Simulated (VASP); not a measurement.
# Al (P6_3/mmc) in VASP: a series of runs, part 2 of 2

VASP 6.6.1. The steps go on from the part before.

### 5 Relaxation of cell and atoms, r2SCAN

The input, POSCAR:

```
Al
1.0
    2.7017199006      0.0000000000      0.0000000000
   -1.3508599503      2.3397580678      0.0000000000
    0.0000000000      0.0000000000      4.1799844988
Al
2
Direct
    0.3333333333      0.6666666667      0.2500000000
    0.6666666667      0.3333333333      0.7500000000
```

The input, INCAR.step1:

```
SYSTEM = Al
  PREC = Accurate
  ENCUT = 600
  ISMEAR = 0
  SIGMA = 0.1
  LREAL = .False.
  LASPH = .True.
  NELM = 80
  GGA = PE
  ALGO = Normal
  EDIFF = 1E-4
  LWAVE = .True.
  LCHARG = .False.
```

The input, INCAR.step2:

```
SYSTEM = Al
  PREC = Accurate
  ENCUT = 600
  EDIFF = 1E-6
  ISMEAR = 0
  SIGMA = 0.1
  LREAL = .False.
  LASPH = .True.
  NELM = 80
  ALGO = Normal
  ISIF = 3
  LWAVE = .False.
  LCHARG = .False.
  METAGGA = R2SCAN
  LMIXTAU = .True.
  IBRION = 2
  NSW = 80
  EDIFFG = -0.05
  ISTART = 1
```

The input, KPOINTS:

```
regular mesh
0
Gamma
  12 12 6
  0 0 0
```

On the command line:

```
cat potpaw_PBE.64/Al/POTCAR > POTCAR
cp INCAR.step1 INCAR
mpirun -np 1 vasp_std > vasp.out
cp INCAR.step2 INCAR
mpirun -np 1 vasp_std > vasp.out
```

Run time: 4.5 min. Hardware: 1 thread of Intel Xeon 8259CL, shared host; peak memory 0.16 GiB.

It converged, with:

```yaml
Free_energy: -13.4062 eV
Relaxed_volume: 15.96 Å³/atom
Relaxed_cell: a = 2.818 Å, b = 2.818 Å, c = 4.640 Å, α = 90.00°, β = 90.00°, γ = 120.00°
Space_group_after_relaxing_to_0.1_Å: P6_3/mmc (No. 194)
Energy_gained_by_relaxing: 209.0 meV/atom
Ionic_steps: 6
Pressure_after_relaxing: -0.2 GPa
Band_gap_on_the_k_mesh: zero (bands 3 and 4 overlap by 7.73 eV)
```

Step by step:
```csv
step,energy change (eV),largest force (eV/Å),pressure (GPa),volume (Å³)
1,0.0000,0.0000,25.28,26.42
2,-0.3342,0.0000,-7.25,35.18
3,-0.4124,0.0000,-0.45,32.01
4,-0.4123,0.0000,-0.79,32.13
5,-0.4178,0.0000,-0.35,31.95
6,-0.4180,0.0000,-0.24,31.92
```

Final structure:
```
Al
1.0
     2.81809    0.00000    0.00000
    -1.40905    2.44054    0.00000
     0.00000    0.00000    4.64043
Al
2
Direct
  0.33333 0.66667 0.25000
  0.66667 0.33333 0.75000
```

Levels at points of the mesh, in eV from the Fermi level:
```
           k point  band 1  band 2  band 3  band 4  band 5  band 6  band 7
(0.00, 0.00, 0.00)  -12.02   -5.12   -4.62   11.83   11.83   12.02   12.02
(0.50, 0.00, 0.00)   -5.58   -5.58    0.67    1.34    1.46    2.07    6.35
(0.00, 0.00, 0.50)  -10.20  -10.20    3.64    3.64   12.92   12.92   12.92
(0.50, 0.00, 0.50)   -4.27   -4.27   -3.30   -3.30    7.90    7.90    8.10
```

Caveat: the volume moved by over 15 % at a fixed basis, so the end points are rough; the PAW data sets were made with another functional, which shifts forces and pressure a little. Zero-point motion and thermal expansion aren't in these numbers.

### 6 Relaxation of cell and atoms, r2SCAN

This run uses another cell than the first one, of 15.97 Å³/atom.

The input, POSCAR:

```
Al
1.0
    2.8199280759      0.0000000000      0.0000000000
   -1.4099640380      2.4421293506      0.0000000000
    0.0000000000      0.0000000000      4.6369649269
Al
2
Direct
    0.3333333333      0.6666666667      0.2500000000
    0.6666666667      0.3333333333      0.7500000000
```

Changes to INCAR.step1 since step 5:

```diff
@@ -7,3 +7,3 @@
   LASPH = .True.
-  NELM = 80
+  NELM = 60
   GGA = PE
```

Changes to INCAR.step2 since step 5:

```diff
@@ -8,3 +8,3 @@
   LASPH = .True.
-  NELM = 80
+  NELM = 60
   ALGO = Normal
@@ -17,3 +17,3 @@
   NSW = 80
-  EDIFFG = -0.05
+  EDIFFG = -0.01
   ISTART = 1
```

The input, KPOINTS:

```
Automatic mesh
0
Gamma
  18 18 10
  0 0 0
```

Potentials or basis: VASP PAW PBE potentials, release 64 (Al).

On the command line:

```
cat potpaw_PBE.64/Al/POTCAR > POTCAR
cp INCAR.step1 INCAR
mpirun -np 1 vasp_std > vasp.out
cp INCAR.step2 INCAR
mpirun -np 1 vasp_std > vasp.out
```

Wall time 14 min (1 thread of Intel Xeon 8259CL, shared host); peak memory 0.2 GiB.

It converged, with:

```
Free energy                           : -13.3973 eV
Relaxed volume                        : 15.94 Å³/atom
Relaxed cell                          : a = 2.831 Å, b = 2.831 Å, c = 4.592 Å, α = 90.00°, β = 90.00°, γ = 120.00°
Space group after relaxing (to 0.1 Å) : P6_3/mmc (No. 194)
Energy gained by relaxing             : 0.3 meV/atom
Ionic steps                           : 13
Pressure after relaxing               : 0.0 GPa
Band gap on the k mesh                : zero (bands 3 and 4 overlap by 7.95 eV)
```

The path:
| step | energy change (eV) | largest force (eV/Å) | pressure (GPa) | volume (Å³) |
| --- | --- | --- | --- | --- |
| 1 | 0.0000 | 0.0000 | -0.10 | 31.93 |
| 2 | -0.0001 | 0.0000 | 0.03 | 31.89 |
| 3 | -0.0001 | 0.0000 | 0.31 | 31.78 |
| 4 | -0.0002 | 0.0000 | 0.33 | 31.78 |
| 5 | -0.0002 | 0.0000 | 0.37 | 31.76 |
| 6 | -0.0003 | 0.0000 | 0.44 | 31.74 |
| 7 | -0.0003 | 0.0000 | 0.59 | 31.69 |
| 8 | -0.0003 | 0.0000 | 0.51 | 31.71 |
| 9 | -0.0005 | 0.0000 | 0.42 | 31.74 |
| 10 | -0.0006 | 0.0000 | 0.17 | 31.84 |
| 11 | -0.0006 | 0.0000 | 0.22 | 31.82 |
| 12 | -0.0006 | 0.0000 | 0.16 | 31.84 |
| 13 | -0.0007 | 0.0000 | 0.03 | 31.88 |

Final structure:
```xyz
2
Lattice="2.8314 0.0000 0.0000 -1.4157 2.4521 0.0000 0.0000 0.0000 4.5923" Properties=species:S:1:pos:R:3 pbc="T T T"
Al    0.0000    1.6347    1.1481
Al    1.4157    0.8174    3.4442
```

Levels at points of the mesh, in eV from the Fermi level:
| k point | band 1 | band 2 | band 3 | band 4 | band 5 | band 6 | band 7 |
| --- | --- | --- | --- | --- | --- | --- | --- |
| (0.00, 0.00, 0.00) | -12.11 | -5.11 | -4.51 | 11.50 | 11.50 | 11.74 | 11.74 |
| (0.50, 0.00, 0.00) | -5.74 | -5.71 | 0.60 | 1.41 | 1.41 | 2.10 | 6.07 |
| (0.00, 0.00, 0.50) | -10.25 | -10.25 | 3.86 | 3.86 | 12.65 | 12.65 | 12.65 |
| (0.50, 0.00, 0.50) | -4.38 | -4.38 | -3.42 | -3.42 | 7.66 | 7.66 | 8.04 |

Caveat: the PAW data sets were made with another functional, which shifts forces and pressure a little.

### 7 Overview

| task | cell | k mesh | cutoff (eV) | gap on the mesh (eV) | pressure (GPa) | relaxed volume (Å³/atom) |
| --- | --- | --- | --- | --- | --- | --- |
| single point | a = 2.702, b = 2.702, c = 4.180 Å, angles 90.0, 90.0, 120.0°, 2 atoms | 6 × 6 × 4 | 520 | none | 26.5 | - |
| single point | a = 2.820, b = 2.820, c = 4.637 Å, angles 90.0, 90.0, 120.0°, 2 atoms | 12 × 12 × 6 | 520 | none | -0.3 | - |
| single point | a = 2.835, b = 2.835, c = 4.600 Å, angles 90.0, 90.0, 120.0°, 2 atoms | 18 × 18 × 10 | 520 | none | -0.3 | - |
| relaxation of cell and atoms | relaxed from a = 2.702, b = 2.702, c = 4.180 Å, angles 90.0, 90.0, 120.0°, 2 atoms | 12 × 12 × 6 | 600 | none | -0.2 | 15.96 |
| relaxation of cell and atoms | relaxed from a = 2.820, b = 2.820, c = 4.637 Å, angles 90.0, 90.0, 120.0°, 2 atoms | 18 × 18 × 10 | 600 | none | 0.0 | 15.94 |

Alike in all rows: level r2SCAN; potentials or basis VASP PAW PBE potentials, release 64 (Al); no spin polarisation; smearing gaussian 0.1 eV.

Caveats: some runs use coarse meshes; the PAW data sets were made with another functional, which shifts forces and pressure a little; the volume moved by over 15 % at a fixed basis, so the end points are rough (at least some runs).

Absolute energies hang on the potentials; compare differences alone.
